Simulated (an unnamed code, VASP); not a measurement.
## One calculation of SrVO3, two programs

```
O V Sr
1.0
     3.81229    0.00000    0.00000
     0.00000    3.81227   -0.00001
     0.00000   -0.00001    3.81235
O V Sr
3 1 1
Direct
  0.50028 0.50090 0.00101
  0.00029 0.50087 0.50101
  0.50029 0.00090 0.50102
  0.50028 0.50089 0.50102
  0.00029 0.00089 0.00101
```

Alike in both runs: functional PBEsol; k mesh 5 × 5 × 5; no spin polarisation.

The unnamed code relaxed the structure, and its values are those at the end. VASP's run is a single point on that final structure, the one shown.

|  | VASP | unnamed code |
| --- | --- | --- |
| version | VASP 6.6.1 | unnamed code |
| potentials or method | VASP PAW PBE potentials, release 64 (O, V_sv, Sr_sv) | PAW plane waves |
| plane-wave cutoff (eV) | 600 | 420 |
| occupations | fermi-dirac, width 0.1 eV | fermi-dirac |
| valence electrons in the cell | 41 | 41 |

The unnamed code gave:

| Property | Result |
| --- | --- |
| gap on the k mesh at the Fermi level (eV) | none |
| pressure (GPa) | 0.0 |

**Question.** Which values does VASP return?

**Answer.** gap on the k mesh at the Fermi level (eV): none; pressure (GPa): 0.7.

VASP's potentials were made for PBE, not for PBEsol. A gap of «none» marks a metal or a gap that the smearing closes. The unnamed code's warnings: displaced walk ended near start symmetry, relaxation start displaced.
